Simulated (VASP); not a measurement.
# Hf3N2: relaxation of cell and atoms with LDA

Crystal: Hf3N2.

```
Hf N
1.0
     1.58430    0.91470    7.64276
    -1.58430    0.91470    7.64276
     0.00000   -1.82940    7.64276
Hf N
3 2
Direct
  0.77891 0.77891 0.77891
  0.22109 0.22109 0.22109
  0.00000 0.00000 0.00000
  0.61094 0.61094 0.61094
  0.38906 0.38906 0.38906
```

```yaml
Program: VASP 6.6.1
Task: relaxation of cell and atoms
Functional: LDA
Potentials_or_basis: VASP PAW LDA potentials, release 64 (Hf_pv, N)
Cutoff: 600 eV
k_mesh: 12 × 12 × 12
Occupations: fermi-dirac, width 0.15 eV
Spin: no spin polarisation
Dipole_correction: no
Further_INCAR_settings: ALGO = Normal; EDIFF = 1e-06; IBRION = 2; EDIFFG = -0.001; NSW = 80; ISIF = 3
```

```
Relaxed volume                        : 13.27 Å³/atom
Relaxed cell                          : a = 7.860 Å, b = 7.860 Å, c = 7.860 Å, α = 23.24°, β = 23.24°, γ = 23.24°
Space group after relaxing (to 0.1 Å) : R-3m (No. 166)
Energy gained by relaxing             : 0.4 meV/atom
Ionic steps                           : 24
Pressure after relaxing               : 0.0 GPa
Band gap on the k mesh                : zero (bands 20 and 21 overlap by 0.98 eV)
```

The path:
```
step  energy change (eV)  largest force (eV/Å)  pressure (GPa)  volume (Å³)
   1              0.0000                0.1772           -0.67        66.45
   2              0.0001                0.0224            1.57        65.92
   3             -0.0014                0.0793            0.43        66.19
   4             -0.0020                0.0139           -0.08        66.36
   5             -0.0020                0.0115           -0.01        66.34
   6             -0.0020                0.0041            0.01        66.34
   7             -0.0020                0.0026            0.02        66.34
   8             -0.0020                0.0025            0.02        66.34
   9             -0.0020                0.0022            0.01        66.34
  10             -0.0020                0.0027            0.01        66.34
  11             -0.0020                0.0014           -0.01        66.35
  12             -0.0020                0.0018           -0.03        66.35
  13             -0.0020                0.0021           -0.02        66.34
  14             -0.0020                0.0023           -0.01        66.34
  15             -0.0020                0.0005           -0.01        66.34
  16             -0.0020                0.0026            0.03        66.33
  17             -0.0020                0.0003            0.06        66.34
  18             -0.0020                0.0004            0.04        66.34
  19             -0.0020                0.0005            0.02        66.34
  20             -0.0020                0.0011            0.01        66.35
  21             -0.0020                0.0020           -0.03        66.36
  22             -0.0020                0.0010           -0.06        66.35
  23             -0.0020                0.0008           -0.04        66.35
  24             -0.0020                0.0002           -0.01        66.34
```

Final structure:
```yaml
crystal:
  lattice:
    - [1.58282, 0.91384, 7.64419]
    - [-1.58282, 0.91384, 7.64419]
    - [0.00000, -1.82768, 7.64419]
  atoms:
    - { symbol: Hf, position: [0.77849, 0.77849, 0.77849] }
    - { symbol: Hf, position: [0.22151, 0.22151, 0.22151] }
    - { symbol: Hf, position: [0.00000, 0.00000, 0.00000] }
    - { symbol: N, position: [0.61093, 0.61093, 0.61093] }
    - { symbol: N, position: [0.38907, 0.38907, 0.38907] }
```

Levels at points of the mesh, in eV from the Fermi level:
```tsv
k point	band 18	band 19	band 20	band 21	band 22	band 23
(0.00, 0.00, 0.00)	-2.91	0.44	0.46	0.68	0.68	1.88
(0.50, 0.00, 0.00)	-2.61	-0.92	-0.43	-0.32	2.92	3.41
(0.50, 0.50, 0.00)	-3.15	-0.85	-0.17	0.54	1.98	3.37
(0.50, 0.50, 0.50)	-1.72	-0.87	0.37	0.37	1.54	1.63
```

It took 110 min on 1 thread of Intel(R) Xeon(R) Platinum 8488C (Sapphire Rapids) (shared host), peak memory 0.66 GiB.

Caveat: spin-orbit coupling is left out, which moves the levels of the heavy elements.
